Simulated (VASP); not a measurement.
# InSi63H (a cell with a defect) in VASP: settings compared

The runs below take InSi63H (a cell with a defect) through single point, with LDA, PBE.

Everything below comes from runs of VASP 6.6.1. Logs are shortened: lines on timing, memory, paths and dates and some standing lists are left out, and cuts for length are marked.

## 1. The cell of the first run

The cell holds a defect, 65 atoms: a = 10.866 Å, b = 10.866 Å, c = 10.866 Å, α = 90.00°, β = 90.00°, γ = 90.00°.

## 2. Single point, LDA

Input file INCAR:

```
SYSTEM = InSi63H
PREC = Accurate
ENCUT = 400
EDIFF = 1E-6
ISMEAR = -1
SIGMA = 0.05
LREAL = Auto
LASPH = .True.
NELM = 120
ALGO = Normal
ISIF = 2
LWAVE = .False.
LCHARG = .False.
NBANDS = 171
ISYM = 0
GGA_COMPAT = .False.
```

Input file KPOINTS:

```
Automatic mesh
0
Gamma
  1 1 1
  0.25 0.25 0.25
```

Input file POSCAR:

```
InSi63H
1.0
   10.8655790000      0.0000000000      0.0000000000
    0.0000000000     10.8655790000      0.0000000000
    0.0000000000      0.0000000000     10.8655790000
Si In H
63 1 1
Direct
    0.0005450000      0.9992040000      0.9998580000
    0.9998320000      0.9956040000      0.5000020000
    0.9989880000      0.4996050000      0.9955410000
    0.0007630000      0.4990680000      0.4996000000
    0.4994740000      0.0012540000      0.0023180000
    0.5000000000      0.9994460000      0.4999760000
    0.4999100000      0.4993210000      0.0002130000
    0.1260310000      0.1244080000      0.1250490000
    0.1215770000      0.1209540000      0.6248000000
    0.1211270000      0.6243170000      0.1208280000
    0.1264420000      0.6237610000      0.6243220000
    0.6244620000      0.1245580000      0.1251150000
    0.6254290000      0.1241170000      0.6247730000
    0.6254090000      0.6241670000      0.1247820000
    0.6396400000      0.6427480000      0.6423860000
    0.2509060000      0.2495430000      0.0004250000
    0.2451860000      0.2447670000      0.5006380000
    0.2494190000      0.7491270000      0.9991760000
    0.2501100000      0.7503580000      0.4996370000
    0.7496330000      0.2488830000      0.9996280000
    0.7565800000      0.2430790000      0.4998450000
    0.7509980000      0.7489350000      0.0004770000
    0.7510910000      0.7515130000      0.4961030000
    0.3754700000      0.3751280000      0.1259320000
    0.3646430000      0.3619140000      0.6343870000
    0.3746830000      0.8757830000      0.1232800000
    0.3764560000      0.8743930000      0.6257840000
    0.8787290000      0.3739980000      0.1208760000
    0.8763470000      0.3734790000      0.6241740000
    0.8759050000      0.8743680000      0.1254970000
    0.8747330000      0.8733590000      0.6244490000
    0.2511130000      0.9999490000      0.2502510000
    0.2491940000      0.9984470000      0.7495290000
    0.2444830000      0.4998230000      0.2447000000
    0.2498500000      0.4993300000      0.7514480000
    0.7494940000      0.9988510000      0.2493210000
    0.7512070000      0.0001380000      0.7496490000
    0.7567820000      0.4996910000      0.2438320000
    0.7494060000      0.4947930000      0.7508040000
    0.3757050000      0.1254440000      0.3758850000
    0.3743950000      0.1218940000      0.8768530000
    0.3644580000      0.6320810000      0.3626150000
    0.3765460000      0.6252440000      0.8751420000
    0.8787010000      0.1201030000      0.3743620000
    0.8760480000      0.1250970000      0.8751180000
    0.8766640000      0.6240680000      0.3741690000
    0.8734680000      0.6235970000      0.8727560000
    0.0003860000      0.2486970000      0.2493070000
    0.0012610000      0.2498270000      0.7504810000
    0.0014680000      0.7500510000      0.2501790000
    0.9995950000      0.7478230000      0.7484700000
    0.5014600000      0.2489540000      0.2494800000
    0.4982800000      0.2444460000      0.7523470000
    0.4983610000      0.7509680000      0.2459630000
    0.5027020000      0.7597440000      0.7603550000
    0.1251190000      0.3739700000      0.3746080000
    0.1263270000      0.3754190000      0.8757680000
    0.1266680000      0.8750930000      0.3759430000
    0.1242780000      0.8734620000      0.8741430000
    0.6456910000      0.3626090000      0.3629210000
    0.6224240000      0.3723160000      0.8754150000
    0.6227910000      0.8745720000      0.3732600000
    0.6284210000      0.8812270000      0.8817470000
    0.4871770000      0.4754110000      0.4776690000
    0.5126490000      0.6043810000      0.5903160000
```

Potentials or basis: VASP PAW LDA potentials, release 64 (Si, In_d, H).

Run with:

```sh
> cat potpaw_LDA.64/Si/POTCAR potpaw_LDA.64/In_d/POTCAR potpaw_LDA.64/H/POTCAR > POTCAR
> mpirun -np 1 vasp_std > vasp.out
```

OUTCAR:

```text
SYSTEM = InSi63H
   PREC = Accurate
   ENCUT = 400
   EDIFF = 1E-6
   ISMEAR = -1
   LREAL = Auto
   LASPH = .True.
   NELM = 120
   ISIF = 2
   ISYM = 0

 ion  position               nearest neighbor table
   1  0.001  0.999  1.000-  30 2.35  45 2.35  59 2.35   8 2.36
   2  1.000  0.996  0.500-  44 2.33  58 2.33  31 2.33   9 2.33
   3  0.999  0.500  0.996-  28 2.33  57 2.33  10 2.33  47 2.34
   4  0.001  0.499  0.500-  56 2.35  46 2.35  29 2.35  11 2.35
   5  0.499  0.001  0.002-  63 2.32  12 2.33  41 2.33  26 2.33
   6  0.500  0.999  0.500-  40 2.35  62 2.35  27 2.35  13 2.35
   7  0.500  0.499  0.000-  24 2.35  61 2.35  43 2.35  14 2.35
   8  0.126  0.124  0.125-  48 2.35  16 2.35  32 2.35   1 2.36
   9  0.122  0.121  0.625-  17 2.33   2 2.33  33 2.35  49 2.35
  10  0.121  0.624  0.121-  34 2.33   3 2.33  18 2.35  50 2.35
  11  0.126  0.624  0.624-  19 2.35  35 2.35  51 2.35   4 2.35
  12  0.624  0.125  0.125-   5 2.33  52 2.33  36 2.35  20 2.35
  13  0.625  0.124  0.625-  37 2.35   6 2.35  53 2.35  21 2.35
  14  0.625  0.624  0.125-  22 2.35   7 2.35  54 2.35  38 2.35
  15  0.640  0.643  0.642-  65 1.55  23 2.32  39 2.32  55 2.34  64 3.04
  16  0.251  0.250  0.000-   8 2.35  41 2.35  57 2.35  24 2.36
  17  0.245  0.245  0.501-  25 2.33   9 2.33  40 2.35  56 2.36
  18  0.249  0.749  0.999-  59 2.35  10 2.35  43 2.35  26 2.36
  19  0.250  0.750  0.500-  42 2.33  58 2.33  11 2.35  27 2.36
  20  0.750  0.249  1.000-  45 2.35  61 2.35  12 2.35  28 2.36
  21  0.757  0.243  0.500-  60 2.31  44 2.32  29 2.35  13 2.35
[... 28 lines left out ...]
  50  0.001  0.750  0.250-  30 2.35  46 2.35  10 2.35  58 2.36
  51  1.000  0.748  0.748-  31 2.35  47 2.35  11 2.35  59 2.36
  52  0.501  0.249  0.249-  12 2.33  60 2.35  40 2.36  24 2.36  64 3.50
  53  0.498  0.244  0.752-  25 2.32  41 2.33  61 2.35  13 2.35
  54  0.498  0.751  0.246-  42 2.32  26 2.33  14 2.35  62 2.35
  55  0.503  0.760  0.760-  63 2.31  15 2.34  43 2.36  27 2.36
  56  0.125  0.374  0.375-   4 2.35  48 2.35  34 2.35  17 2.36
  57  0.126  0.375  0.876-   3 2.33  35 2.33  16 2.35  49 2.36
  58  0.127  0.875  0.376-   2 2.33  19 2.33  32 2.35  50 2.36
  59  0.124  0.873  0.874-  18 2.35  33 2.35   1 2.35  51 2.36
  60  0.646  0.363  0.363-  38 2.31  21 2.31  52 2.35  64 2.45
  61  0.622  0.372  0.875-  39 2.35   7 2.35  20 2.35  53 2.35
  62  0.623  0.875  0.373-  23 2.35   6 2.35  36 2.35  54 2.35
  63  0.628  0.881  0.882-  55 2.31   5 2.32  22 2.35  37 2.35
  64  0.487  0.475  0.478-  65 1.88  60 2.45  25 2.49  42 2.50  15 3.04  52 3.50
  65  0.513  0.604  0.590-  15 1.55  64 1.88

IMPORTANT INFORMATION: All symmetrisations will be switched off!
NOSYMM: (Re-)initialisation of all symmetry stuff for point group C_1.

----------------------------------------------------------------------------------------

                                     Primitive cell

  volume of cell :    1282.7990

  direct lattice vectors                    reciprocal lattice vectors
    10.865579000  0.000000000  0.000000000     0.092033752  0.000000000  0.000000000
     0.000000000 10.865579000  0.000000000     0.000000000  0.092033752  0.000000000
     0.000000000  0.000000000 10.865579000     0.000000000  0.000000000  0.092033752

  length of vectors
    10.865579000 10.865579000 10.865579000     0.092033752  0.092033752  0.092033752

  position of ions in fractional coordinates (direct lattice)
     0.000545000  0.999204000  0.999858000
     0.999832000  0.995604000  0.500002000
     0.998988000  0.499605000  0.995541000
     0.000763000  0.499068000  0.499600000
     0.499474000  0.001254000  0.002318000
     0.500000000  0.999446000  0.499976000
[... 57 lines left out ...]
     0.487177000  0.475411000  0.477669000
     0.512649000  0.604381000  0.590316000

  ion indices of the primitive-cell ions
   primitive index   ion index
                 1           1
                 2           2
                 3           3
                 4           4
                 5           5
                 6           6
[... 57 lines left out ...]
                64          64
                65          65

----------------------------------------------------------------------------------------

 KPOINTS: Automatic mesh

Automatic generation of k-mesh.
 Grid dimensions read from file:
 generate k-points for:    1    1    1

 Generating k-lattice:

  Cartesian coordinates                     Fractional coordinates (reciprocal lattice)
     0.092033752  0.000000000  0.000000000     1.000000000  0.000000000  0.000000000
     0.000000000  0.092033752  0.000000000     0.000000000  1.000000000  0.000000000
     0.000000000  0.000000000  0.092033752     0.000000000  0.000000000  1.000000000

  Length of vectors
     0.092033752  0.092033752  0.092033752

  Shift w.r.t. Gamma in fractional coordinates (k-lattice)
     0.250000000  0.250000000  0.250000000

 Subroutine IBZKPT returns following result:
 ===========================================

 Found      4 irreducible k-points:

 Following reciprocal coordinates:
            Coordinates               Weight
  0.250000  0.250000  0.250000      2.000000
 -0.250000  0.250000  0.250000      2.000000
 -0.250000 -0.250000  0.250000      2.000000
  0.250000 -0.250000  0.250000      2.000000
   k-points           NKPTS =      4   k-points in BZ     NKDIM =      4   number of bands    NBANDS=    171
   number of dos      NEDOS =    301   number of ions     NIONS =     65
   total plane-waves  NPLWV = 373248
   dimension x,y,z NGX =    72 NGY =   72 NGZ =   72
   dimension x,y,z NGXF=   144 NGYF=  144 NGZF=  144
   ions per type =              63   1   1
   NGX,Y,Z   is equivalent  to a cutoff of  11.02, 11.02, 11.02 a.u.
   NGXF,Y,Z  is equivalent  to a cutoff of  22.03, 22.03, 22.03 a.u.
 SYSTEM =  InSi63H
   PREC   = accura    normal or accurate (medium, high low for compatibility)
   ISTART =      0    job   : 0-new  1-cont  2-samecut
   ICHARG =      2    charge: 1-file 2-atom 10-const
   ISPIN  =      1    spin polarized calculation?
   LNONCOLLINEAR =      F non collinear calculations
   LSORBIT =      F    spin-orbit coupling
   LASPH  =      T    aspherical Exc in radial PAW
   ENCUT  =  400.0 eV  29.40 Ry    5.42 a.u.  17.72 17.72 17.72*2*pi/ulx,y,z
   NELM   =    120;   NELMIN=  2; NELMDL= -5     # of ELM steps
   EDIFF  = 0.1E-05   stopping-criterion for ELM
   LREAL  =      T    real-space projection
   EDIFFG = 0.1E-04   stopping-criterion for IOM
   NSW    =      0    number of steps for IOM
   IBRION =     -1    ionic relax: 0-MD 1-quasi-New 2-CG
   NFREE  =      0    steps in history (QN), initial steepest desc. (CG)
   ISIF   =      2    stress and relaxation
   ISYM   =      0    0-nonsym 1-usesym 2-fastsym
   POTIM  = 0.5000    time-step for ionic-motion
   TEBEG  =    0.0;   TEEND  =   0.0 temperature during run
   PSTRESS=    0.0 pullay stress
   NELECT =     266.0000    total number of electrons
   NUPDOWN=      -1.0000    fix difference up-down
   EMIN   =  10.00;   EMAX   =-10.00  energy-range for DOS
   EFERMI =   0.00;   METHOD = LEGACY
   ISMEAR =    -1;   SIGMA  =   0.05  broadening in eV -4-tet -1-fermi 0-gaus
   EFERMI_NEDOS =   21; number of points for ismear=-14 and -15
   IALGO  =     38    algorithm
   IMIX   =      4    mixing-type and parameters
     AMIX     =   0.40;   BMIX     =  1.00
     AMIX_MAG =   1.60;   BMIX_MAG =  1.00
  volume/ion in A,a.u.               =      19.74       133.18
  Fermi-wavevector in a.u.,A,eV,Ry     =   0.968982  1.831111 12.774873  0.938927
  Thomas-Fermi vector in A             =   2.098997
   LORBIT       =      0    0 simple, 1 ext, 2 COOP (PROOUT), +10 PAW based schemes
   GGA     = CA    functional components
   LHFCALC =     F    Hartree Fock is set to
   AEXX    =    0.0000 exact exchange contribution
   IVDW    =     0    specifies the selected vdW correction
   LEPSILON=     F    determine dielectric tensor
   LRPA    =     F    only Hartree local field effects (RPA)
 non-spin polarized calculation
  energy-cutoff  :      400.00
  volume of cell :     1282.80
 maximum number of plane-waves:     23294
 NGX is ok and might be reduce to    70

 number of electron     265.9999969 magnetization

 Free energy of the ion-electron system (eV)
  ---------------------------------------------------
  ext. energy  EPLUGINS =         0.00000000
  ---------------------------------------------------
  free energy    TOTEN  =      -380.33049627 eV

  energy without entropy =     -380.33012470  energy(sigma->0) =     -380.33031049

 E-fermi :   6.1241     XC(G=0):  -9.6428

 val. band max:        5.6915061648   @ k =   0.2500   0.2500   0.2500
 cond. band min:       6.5662938435   @ k =   0.2500   0.2500   0.2500
 fundamental gap:      0.8747876787
 Fermi energy:         6.1240539354

 k-point     1 :       0.2500    0.2500    0.2500
  band No.  band energies     occupation
      1      -8.4713      2.00000
      2      -8.3602      2.00000
      3      -8.3018      2.00000
      4      -8.2380      2.00000
      5      -8.2134      2.00000
      6      -5.9544      2.00000
[... 137 lines left out ...]
    144       7.6375      0.00000
    145       7.7234      0.00000

 k-point     2 :      -0.2500    0.2500    0.2500
  band No.  band energies     occupation
      1      -8.4713      2.00000
      2      -8.3602      2.00000
      3      -8.3018      2.00000
      4      -8.2380      2.00000
      5      -8.2134      2.00000
      6      -5.9538      2.00000
[... 137 lines left out ...]
    144       7.6651      0.00000
    145       7.7066      0.00000

 k-point     3 :      -0.2500   -0.2500    0.2500
  band No.  band energies     occupation
      1      -8.4713      2.00000
      2      -8.3602      2.00000
      3      -8.3018      2.00000
      4      -8.2380      2.00000
      5      -8.2134      2.00000
      6      -5.9532      2.00000
[... 137 lines left out ...]
    144       7.6525      0.00000
    145       7.6959      0.00000

 k-point     4 :       0.2500   -0.2500    0.2500
  band No.  band energies     occupation
      1      -8.4713      2.00000
      2      -8.3602      2.00000
      3      -8.3018      2.00000
      4      -8.2380      2.00000
      5      -8.2134      2.00000
      6      -5.9531      2.00000
[... 137 lines left out ...]
    144       7.6540      0.00000
    145       7.6927      0.00000
 [bands above 145 left out]

------------------------ aborting loop because EDIFF is reached ----------------------------------------

  FORCE on cell =-STRESS in cart. coord.  units (eV):
  Direction    XX          YY          ZZ          XY          YZ          ZX
  --------------------------------------------------------------------------------------
  -------------------------------------------------------------------------------------
  Total       -4.5521120     -2.4202021     -2.5670126     -0.9234664      0.0094721     -1.2849414
  in kB       -5.6854507     -3.0227595     -3.2061214     -1.1533817      0.0118304     -1.6048531
  external PRESSURE =      -3.9714439 kB  Pullay stress =       0.0000000 kB

 VOLUME and BASIS-vectors are now :
 -----------------------------------------------------------------------------
  energy-cutoff  :      400.00
  volume of cell :     1282.80
      direct lattice vectors                 reciprocal lattice vectors
    10.865579000  0.000000000  0.000000000     0.092033752  0.000000000  0.000000000
     0.000000000 10.865579000  0.000000000     0.000000000  0.092033752  0.000000000
     0.000000000  0.000000000 10.865579000     0.000000000  0.000000000  0.092033752

 POSITION                                       TOTAL-FORCE (eV/Angst)
 -----------------------------------------------------------------------------------
      0.00592     10.85693     10.86404         0.016048      0.022286      0.019927
     10.86375     10.81781      5.43281         0.021386      0.040181     -0.027875
     10.85458      5.42850     10.81713         0.020580     -0.029532      0.036923
      0.00829      5.42266      5.42844         0.019939      0.027456      0.026621
      5.42707      0.01363      0.02519         0.003850      0.036599      0.033946
      5.43279     10.85956      5.43253         0.026522      0.022763      0.029523
[... 57 lines left out ...]
      5.29346      5.16562      5.19015        -0.089134     -0.015039     -0.027179
      5.57023      6.56695      6.41413         0.123449     -0.011917      0.001314
 -----------------------------------------------------------------------------------
    total drift:                               -0.017878      0.004557      0.000174

  FREE ENERGIE OF THE ION-ELECTRON SYSTEM (eV)
  ---------------------------------------------------
  free  energy   TOTEN  =      -380.3304962734 eV

  energy  without entropy=     -380.3301247028  energy(sigma->0) =     -380.33031049
```

Wall time 21 min (1 thread of Intel Xeon 8259CL, shared host); peak memory 0.75 GiB.

Results:

```
Free energy            : -380.3305 eV
Pressure               : -0.4 GPa
Largest force          : 0.228 eV/Å
Band gap on the k mesh : 0.87 eV
```

Forces on the atoms (eV/Å):
```
Si   0.016  0.022  0.020
Si   0.021  0.040 -0.028
Si   0.021 -0.030  0.037
Si   0.020  0.027  0.027
Si   0.004  0.037  0.034
Si   0.027  0.023  0.030
Si   0.025  0.028  0.024
Si  -0.022 -0.027 -0.025
Si  -0.010 -0.009 -0.025
Si  -0.008 -0.024 -0.007
Si  -0.027 -0.018 -0.017
Si  -0.059 -0.011 -0.011
Si  -0.021 -0.020 -0.024
Si  -0.020 -0.023 -0.022
Si  -0.207  0.083  0.044
Si   0.025  0.015  0.021
Si   0.011 -0.001  0.057
Si   0.030  0.032  0.023
Si   0.027 -0.012  0.014
Si   0.041  0.027  0.027
Si   0.002  0.030  0.018
Si   0.029  0.024  0.029
Si   0.047  0.033 -0.010
Si  -0.022 -0.039 -0.030
Si   0.007  0.015  0.011
Si  -0.008 -0.030 -0.021
Si  -0.001 -0.026 -0.024
Si  -0.039 -0.020 -0.022
Si  -0.007 -0.044 -0.037
Si  -0.012 -0.041 -0.029
Si  -0.004 -0.010 -0.024
Si   0.023  0.023  0.014
Si   0.030  0.023  0.035
Si   0.007  0.056 -0.003
Si   0.026  0.016 -0.014
Si   0.040  0.026  0.027
Si   0.028  0.029  0.025
Si  -0.002  0.020  0.031
Si   0.050 -0.018  0.034
Si  -0.022 -0.029 -0.038
Si  -0.009 -0.023 -0.030
Si   0.010  0.013  0.015
Si  -0.003 -0.022 -0.026
Si  -0.038 -0.024 -0.020
Si  -0.018 -0.029 -0.043
Si  -0.007 -0.037 -0.040
Si  -0.007 -0.022 -0.010
Si   0.021  0.023  0.026
Si   0.029  0.031  0.033
Si   0.025  0.031  0.031
Si   0.032  0.020  0.021
Si   0.116 -0.004 -0.004
Si   0.020  0.027  0.008
Si   0.018  0.004  0.030
Si   0.020 -0.008 -0.003
Si  -0.033 -0.030 -0.030
Si  -0.034 -0.017 -0.033
Si  -0.032 -0.031 -0.017
Si  -0.027 -0.019 -0.016
Si  -0.066 -0.009 -0.005
Si  -0.034 -0.023 -0.008
Si  -0.033 -0.009 -0.016
Si  -0.052 -0.011 -0.006
In  -0.089 -0.015 -0.027
H    0.123 -0.012  0.001
```

Levels at points of the mesh, in eV from the valence-band top:
| k point | band 129 | band 130 | band 131 | band 132 | band 133 | band 134 | band 135 | band 136 | band 137 | band 138 |
| --- | --- | --- | --- | --- | --- | --- | --- | --- | --- | --- |
| (0.25, 0.25, 0.25) | -0.66 | -0.50 | -0.47 | -0.02 | 0.00 | 0.87 | 0.94 | 0.94 | 1.35 | 1.40 |

Caveat: spin-orbit coupling is left out, which moves the levels of the heavy elements.

[end of part 1 of 2]
